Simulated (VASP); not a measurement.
# HfO2 (Fm-3m) in VASP: single point with PBEsol

Aim: the single point of HfO2 with PBEsol.

Everything below comes from runs of VASP 6.6.1. Logs are shortened: lines on timing, memory, paths and dates and some standing lists are left out, and cuts for length are marked.

### Step 1. The cell of the first run

It takes space group Fm-3m (No. 225, cubic). Conventional cell: a = 5.058 Å, b = 5.058 Å, c = 5.058 Å, α = 90.00°, β = 90.00°, γ = 90.00°. Within 2.9 Å of Hf (site symmetry m-3m) lie 8 O at 2.19 Å. Within 2.9 Å of O (site symmetry -43m) lie 4 Hf at 2.19 Å and 6 O at 2.53 Å.

### Step 2. Single point, PBEsol

Contents of INCAR:

```
PREC     = Accurate       # precision mode
ENCUT    = 600            # plane-wave cutoff, eV
EDIFF    = 1E-6           # SCF threshold, eV
ISMEAR   = 0              # smearing method
SIGMA    = 0.01           # smearing width, eV
LREAL    = False          # projectors in reciprocal space
LASPH    = True           # aspherical terms in the spheres
NELM     = 120            # most SCF steps
ALGO     = Normal         # electronic algorithm
ISIF     = 2              # what is computed and relaxed
LWAVE    = False          # write WAVECAR
LCHARG   = False          # write CHGCAR
GGA      = PS             # functional
NBANDS   = 18             # bands
GGA_COMPAT= False
```

Contents of KPOINTS:

```
regular mesh
0
Gamma
  8 8 8
```

Contents of POSCAR:

```
HfO2
1.0
    0.0000000000      2.5291823181      2.5291823181
    2.5291823181      0.0000000000      2.5291823181
    2.5291823181      2.5291823181      0.0000000000
Hf O
1 2
Direct
    0.0000000000      0.0000000000      0.0000000000
    0.2500000000      0.2500000000      0.2500000000
    0.7500000000      0.7500000000      0.7500000000
```

Potentials or basis: VASP PAW PBE potentials, release 64 (Hf_pv, O).

The run is started by

```console
$ cat potpaw_PBE.64/Hf_pv/POTCAR potpaw_PBE.64/O/POTCAR > POTCAR
$ mpirun -np 1 vasp_std > vasp.out
```

OUTCAR:

```text
PREC = Accurate
   ENCUT = 600
   EDIFF = 1E-6
   ISMEAR = 0
   LREAL = False
   LASPH = True
   NELM = 120
   ISIF = 2
   GGA = PS

 ion  position               nearest neighbor table
   1  0.000  0.000  0.000-   3 2.19   3 2.19   3 2.19   2 2.19   3 2.19   2 2.19   2 2.19   2 2.19

   2  0.250  0.250  0.250-   1 2.19   1 2.19   1 2.19   1 2.19
   3  0.750  0.750  0.750-   1 2.19   1 2.19   1 2.19   1 2.19

  LATTYP: Found a face centered cubic cell.
 ALAT       =     5.0583646362

  Lattice vectors:

 A1 = (   0.0000000000,   2.5291823181,   2.5291823181)
 A2 = (   2.5291823181,   0.0000000000,   2.5291823181)
 A3 = (   2.5291823181,   2.5291823181,   0.0000000000)

Analysis of symmetry for initial positions (statically):
=====================================================================
 Subroutine PRICEL returns:
 Original cell was already a primitive cell.

 Routine SETGRP: Setting up the symmetry group for a
 face centered cubic supercell.

 Subroutine GETGRP returns: Found 48 space group operations
 (whereof 48 operations were pure point group operations)
 out of a pool of 48 trial point group operations.

The static configuration has the point symmetry O_h .

Analysis of symmetry for dynamics (positions and initial velocities):
=====================================================================
 Subroutine PRICEL returns:
 Original cell was already a primitive cell.

 Routine SETGRP: Setting up the symmetry group for a
 face centered cubic supercell.

 Subroutine GETGRP returns: Found 48 space group operations
 (whereof 48 operations were pure point group operations)
 out of a pool of 48 trial point group operations.

The dynamic configuration has the point symmetry O_h .

 Subroutine INISYM returns: Found 48 space group operations
 (whereof 48 operations are pure point group operations),
 and found     1 'primitive' translations

----------------------------------------------------------------------------------------

                                     Primitive cell

  volume of cell :      32.3572

  direct lattice vectors                    reciprocal lattice vectors
     0.000000000  2.529182318  2.529182318    -0.197692352  0.197692352  0.197692352
     2.529182318  0.000000000  2.529182318     0.197692352 -0.197692352  0.197692352
     2.529182318  2.529182318  0.000000000     0.197692352  0.197692352 -0.197692352

  length of vectors
     3.576803936  3.576803936  3.576803936     0.342413197  0.342413197  0.342413197

[... 83 lines left out ...]
   LREAL  =      F    real-space projection
   EDIFFG = 0.1E-04   stopping-criterion for IOM
   NSW    =      0    number of steps for IOM
   IBRION =     -1    ionic relax: 0-MD 1-quasi-New 2-CG
   NFREE  =      0    steps in history (QN), initial steepest desc. (CG)
   ISIF   =      2    stress and relaxation
   ISYM   =      2    0-nonsym 1-usesym 2-fastsym
   POTIM  = 0.5000    time-step for ionic-motion
   TEBEG  =    0.0;   TEEND  =   0.0 temperature during run
   PSTRESS=    0.0 pullay stress
   NELECT =      22.0000    total number of electrons
   NUPDOWN=      -1.0000    fix difference up-down
   EMIN   =  10.00;   EMAX   =-10.00  energy-range for DOS
   EFERMI =   0.00;   METHOD = LEGACY
   ISMEAR =     0;   SIGMA  =   0.01  broadening in eV -4-tet -1-fermi 0-gaus
   EFERMI_NEDOS =   21; number of points for ismear=-14 and -15
   IALGO  =     38    algorithm
   IMIX   =      4    mixing-type and parameters
     AMIX     =   0.40;   BMIX     =  1.00
     AMIX_MAG =   1.60;   BMIX_MAG =  1.00
  volume/ion in A,a.u.               =      10.79        72.79
  Fermi-wavevector in a.u.,A,eV,Ry     =   1.439546  2.720348 28.195259  2.072293
  Thomas-Fermi vector in A             =   2.558390
   LORBIT       =      0    0 simple, 1 ext, 2 COOP (PROOUT), +10 PAW based schemes
   GGA     = PS    functional components
   LHFCALC =     F    Hartree Fock is set to
   AEXX    =    0.0000 exact exchange contribution
   IVDW    =     0    specifies the selected vdW correction
   LEPSILON=     F    determine dielectric tensor
   LRPA    =     F    only Hartree local field effects (RPA)
 non-spin polarized calculation
 Gauss-broadening in eV      SIGMA  =   0.01
  energy-cutoff  :      600.00
  volume of cell :       32.36
 maximum number of plane-waves:      1106
 NGX is ok and might be reduce to    30
   NGX = 15   NGY = 15   NGZ = 15

 number of electron      21.9999998 magnetization

 Free energy of the ion-electron system (eV)
  ---------------------------------------------------
  ext. energy  EPLUGINS =         0.00000000
  ---------------------------------------------------
  free energy    TOTEN  =       -31.62916653 eV

  energy without entropy =      -31.62916653  energy(sigma->0) =      -31.62916653

 E-fermi :   4.3342     XC(G=0): -12.1414

 val. band max:        4.1883766158   @ k =   0.5000   0.5000   0.0000
 cond. band min:       7.8787310067   @ k =   0.5000   0.5000   0.0000
 fundamental gap:      3.6903543909
 Fermi energy:         4.3342098101

 k-point     1 :       0.0000    0.0000    0.0000
  band No.  band energies     occupation
      1     -25.4049      2.00000
      2     -25.4049      2.00000
      3     -25.4049      2.00000
      4     -14.5419      2.00000
      5     -11.4085      2.00000
      6      -1.2549      2.00000
[... 481 lines left out ...]
      5     -12.3201      2.00000
      6      -0.7457      2.00000
[... 10 lines left out ...]
     17      15.0400      0.00000
     18      17.1918      0.00000

 [... further k-points ...]

------------------------ aborting loop because EDIFF is reached ----------------------------------------

  FORCE on cell =-STRESS in cart. coord.  units (eV):
  Direction    XX          YY          ZZ          XY          YZ          ZX
  --------------------------------------------------------------------------------------
  -------------------------------------------------------------------------------------
  Total       -1.2319072     -1.2319072     -1.2319072     -0.0000000      0.0000000      0.0000000
  in kB      -60.9983622    -60.9983622    -60.9983622     -0.0000000      0.0000000      0.0000000
  external PRESSURE =     -60.9983622 kB  Pullay stress =       0.0000000 kB

 VOLUME and BASIS-vectors are now :
 -----------------------------------------------------------------------------
  energy-cutoff  :      600.00
  volume of cell :       32.36
      direct lattice vectors                 reciprocal lattice vectors
     0.000000000  2.529182318  2.529182318    -0.197692352  0.197692352  0.197692352
     2.529182318  0.000000000  2.529182318     0.197692352 -0.197692352  0.197692352
     2.529182318  2.529182318  0.000000000     0.197692352  0.197692352 -0.197692352

 POSITION                                       TOTAL-FORCE (eV/Angst)
 -----------------------------------------------------------------------------------
      0.00000      0.00000      0.00000         0.000000      0.000000      0.000000
      1.26459      1.26459      1.26459        -0.000000      0.000000      0.000000
      3.79377      3.79377      3.79377        -0.000000     -0.000000     -0.000000
 -----------------------------------------------------------------------------------
    total drift:                                0.000000     -0.000000      0.000000

  FREE ENERGIE OF THE ION-ELECTRON SYSTEM (eV)
  ---------------------------------------------------
  free  energy   TOTEN  =       -31.6291665301 eV

  energy  without entropy=      -31.6291665301  energy(sigma->0) =      -31.62916653
```

OSZICAR:

```text
N       E                     dE             d eps       ncg     rms          rms(c)
DAV:   1     0.973220932370E+02    0.97322E+02   -0.13684E+04  1044   0.135E+03
DAV:   2    -0.325856788916E+02   -0.12991E+03   -0.12529E+03  1370   0.307E+02
DAV:   3    -0.368464137938E+02   -0.42607E+01   -0.42472E+01  1222   0.475E+01
DAV:   4    -0.368726281334E+02   -0.26214E-01   -0.26205E-01  1292   0.404E+00
DAV:   5    -0.368727951400E+02   -0.16701E-03   -0.16700E-03  1160   0.305E-01    0.498E+01
DAV:   6    -0.318066820019E+02    0.50661E+01   -0.18041E+01  1072   0.305E+01    0.424E+01
DAV:   7    -0.316797713868E+02    0.12691E+00   -0.64815E-01  1188   0.670E+00    0.288E+01
DAV:   8    -0.316489525060E+02    0.30819E-01   -0.26360E-01  1144   0.464E+00    0.848E+00
DAV:   9    -0.316293109179E+02    0.19642E-01   -0.59613E-02  1110   0.205E+00    0.281E+00
DAV:  10    -0.316291517867E+02    0.15913E-03   -0.29294E-03  1204   0.410E-01    0.186E-01
DAV:  11    -0.316291629741E+02   -0.11187E-04   -0.13969E-04  1160   0.103E-01    0.161E-01
DAV:  12    -0.316291661255E+02   -0.31514E-05   -0.16064E-05  1168   0.285E-02    0.442E-03
DAV:  13    -0.316291665301E+02   -0.40461E-06   -0.58309E-07   950   0.610E-03
   1 F= -.31629167E+02 E0= -.31629167E+02  d E =-.143376E-96
```

stdout:

```text
POSCAR found type information on POSCAR HfO
 POSCAR found :  2 types and       3 ions
 scaLAPACK will be used
 -----------------------------------------------------------------------------
|                                                                             |
|                                                                             |
|     You enforced a specific xc type in the INCAR file but a different       |
|     I HOPE YOU KNOW WHAT YOU ARE DOING!                                     |
|                                                                             |
 -----------------------------------------------------------------------------

 LDA part: xc-table for (Slater+PW92), standard interpolation
 POSCAR, INCAR and KPOINTS ok, starting setup
 FFT: planning ... GRIDC
 FFT: planning ... GRID_SOFT
 FFT: planning ... GRID
 WAVECAR not read
 entering main loop
```

Wall time 38 s (1 thread of Intel Xeon 8259CL, shared host); peak memory 0.18 GiB.

Results:

* Free energy: -31.6292 eV
* Pressure: -6.1 GPa
* Band gap on the k mesh: 3.69 eV

Caveat: the cell stands under tension; the PAW data sets were made with another functional, which shifts forces and pressure a little; spin-orbit coupling is left out, which moves the levels of the heavy elements. As with any semilocal functional, this PBEsol gap is likely too small.
